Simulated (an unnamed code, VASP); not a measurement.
## HgTe in VASP and in the unnamed code

The input POSCAR:

```
HgTe
1.0
    4.5347790542      0.0000000000      0.0000000000
   -2.2673895271      3.9272338615      0.0000000000
    0.0000000000      0.0000000000     10.5699183407
Hg Te
3 3
Direct
    0.3266146159      0.3266146159      0.0000000000
    0.0000000000      0.6733853841      0.6666666667
    0.6733853841      0.0000000000      0.3333333333
    0.4763564236      0.4763564236      0.5000000000
    0.0000000000      0.5236435764      0.1666666667
    0.5236435764      0.0000000000      0.8333333333
```

Contents of INCAR.step1:

```
PREC = Accurate
ENCUT = 520
ISMEAR = 0
SIGMA = 0.02
LREAL = False
LASPH = True
NELM = 100
NBANDS = 36
GGA = PE
ALGO = Normal
EDIFF = 1E-4
LWAVE = True
LCHARG = False
```

INCAR.step2

```
PREC = Accurate
ENCUT = 520
EDIFF = 1E-6
ISMEAR = 0
SIGMA = 0.02
LREAL = False
LASPH = True
NELM = 100
ALGO = Normal
ISIF = 2
LWAVE = False
LCHARG = True
METAGGA = R2SCAN
LMIXTAU = True
LELF = True
LVHAR = True
NBANDS = 36
ISTART = 1
```

The input KPOINTS:

```
regular mesh
0
Gamma
  6 6 4
```

Input for the unnamed code:

```yaml
crystal:
  lattice:
    - [4.5347790542, 0.0, 0.0]
    - [-2.2673895271, 3.9272338615, 0.0]
    - [0.0, 0.0, 10.5699183407]
  atoms:
    - { symbol: Hg, position: [0.3266146159, 0.3266146159, 0.0] }
    - { symbol: Hg, position: [0.0, 0.6733853841, 0.6666666667] }
    - { symbol: Hg, position: [0.6733853841, 0.0, 0.3333333333] }
    - { symbol: Te, position: [0.4763564236, 0.4763564236, 0.5] }
    - { symbol: Te, position: [0.0, 0.5236435764, 0.1666666667] }
    - { symbol: Te, position: [0.5236435764, 0.0, 0.8333333333] }
basis:
  ecutwfc: 500
kpoints:
  mp_grid: { grid: [6, 6, 4] }
  band_path: { path: [VBM, CBM], npoints: 2 }
hamiltonian:
  xc: r2scan
scf:
  occupations: { method: gaussian, width: 0.02 }
output:
  forces: true
  stress: true
  eigenvalues: true
checkpoint:
  read: start.run
  write: ck
  compress: false
  write_wavefunctions: false
  write_every: 100000
```

Alike in both runs: task single point; functional r2SCAN; k mesh 6 × 6 × 4; occupations gaussian, width 0.02 eV; no spin polarisation.

|  | VASP | unnamed code |
| --- | --- | --- |
| version | VASP 6.6.1 | unnamed code |
| potentials or method | VASP PAW PBE potentials, release 64 (Hg, Te), cutoff 520 eV | scalar-relativistic, plane waves, PAW |
| valence electrons in the cell | 54 | 108 |

The unnamed code gave:

| Property | Result |
| --- | --- |
| gap on the k mesh at the Fermi level (eV) | 0.72 |
| least direct gap on the mesh (eV) | 0.92 |
| pressure (GPa) | 0.6 |
| traceless stress, the component that is largest in VASP (GPa) | -0.62 |
| rms of the force components (eV/Å) | 0.001 |

Problem. Estimate VASP's values.

Solution. gap on the k mesh at the Fermi level (eV): 0.70; least direct gap on the mesh (eV): 0.90; pressure (GPa): 0.8; traceless stress, the component that is largest in VASP (GPa): -0.60; rms of the force components (eV/Å): 0.014.

VASP's potentials were made for PBE, not for r2SCAN. Atom by atom the forces differ by 0.013 eV/Å (rms over components). VASP's potentials hold 54 valence electrons a cell and the unnamed code's 108, so a difference there can come from the potentials and not from the codes.

Neither program's run includes spin-orbit coupling.

Run times:

|  | VASP | unnamed code |
| --- | --- | --- |
| wall time | not given | 60 s |
| run on | 1 core | 1 thread |
| processor | Intel Xeon 6975P-C (Granite Rapids) | AMD EPYC 9R45 (Zen 5) |
| launch command | `mpirun -np 1 vasp_std > vasp.out` | `dft run input.yaml --threads 1 --pin off --max-ram 2560MiB --backend cpu --events-out ev --progress --plain --runs-dir out` |

Each run was timed once on a shared host, so it is rough. A time includes anything else that the run computed. The unnamed code was a development build. These times show the scale of the cost.
